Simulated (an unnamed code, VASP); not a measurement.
# Two plane-wave programs on Te

Contents of INCAR:

```
PREC = Accurate
ENCUT = 520
EDIFF = 1E-6
ISMEAR = 0
SIGMA = 0.1
LREAL = False
LASPH = True
NELM = 100
ALGO = Normal
ISIF = 2
LWAVE = False
LCHARG = False
GGA = PE
NBANDS = 20
```

Contents of KPOINTS:

```
Automatic mesh
0
Gamma
  6 14 10
```

POSCAR

```
Te
1.0
    9.3982962078      0.0000000000      0.0000000000
    0.0000000000      3.1526429482      0.0000000000
    0.0000000000      0.0000000000      4.5024109051
Te
4
Direct
    0.7500000000      0.5000000000      0.4730240170
    0.2500000000      0.5000000000      0.5269759830
    0.0000000000      0.5000000000      0.0000000000
    0.5000000000      0.5000000000      0.0000000000
```

Input for the unnamed code:

```yaml
crystal:
  lattice:
    - [9.3982962078, 0.0, 0.0]
    - [0.0, 3.1526429482, 0.0]
    - [0.0, 0.0, 4.5024109051]
  atoms:
    - { symbol: Te, position: [0.75, 0.5, 0.473024017] }
    - { symbol: Te, position: [0.25, 0.5, 0.526975983] }
    - { symbol: Te, position: [0.0, 0.5, 0.0] }
    - { symbol: Te, position: [0.5, 0.5, 0.0] }
basis:
  ecutwfc: 420
kpoints:
  mp_grid: { grid: [6, 14, 10] }
hamiltonian:
  xc: pbe
scf:
  occupations: { method: gaussian, width: 0.1 }
output:
  forces: true
  stress: true
  eigenvalues: true
```

Alike in both runs: task single point; functional PBE; k mesh 6 × 14 × 10; occupations gaussian, width 0.1 eV; no spin polarisation.

|  | VASP | unnamed code |
| --- | --- | --- |
| version | VASP 6.6.1 | unnamed code |
| potentials or method | VASP PAW PBE potentials, release 64 (Te) | scalar-relativistic, plane waves, PAW |
| plane-wave cutoff (eV) | 520 | 420 |
| valence electrons in the cell | 24 | 64 |

|  | VASP | unnamed code | unnamed code less VASP |
| --- | --- | --- | --- |
| gap on the k mesh at the Fermi level (eV) | none | none | - |
| pressure (GPa) | -0.7 | -0.6 | +0.04 |
| traceless stress, the component that is largest in VASP (GPa) | 1.43 | 1.43 | +0.009 |
| rms of the force components (eV/Å) | 0.017 | 0.017 | -0.0006 |

Atom by atom the forces differ by 0.001 eV/Å (rms over components). A gap of «none» marks a metal or a gap that the smearing closes. VASP's potentials hold 24 valence electrons a cell and the unnamed code's 64, so a difference there can come from the potentials and not from the codes.

Neither program's run includes spin-orbit coupling.

How long it took:

- unnamed code: 45 s of wall time on 1 thread (processor not recorded), started by `dft run input.yaml --threads 1 --pin off --max-ram 1331MiB --backend cpu --events-out ev --progress --plain --runs-dir out`.

Each time is that of a single run on a host shared with other jobs, which can slow it. A run may also have computed things that aren't shown. The unnamed code was a development build. These times show the scale of the cost.
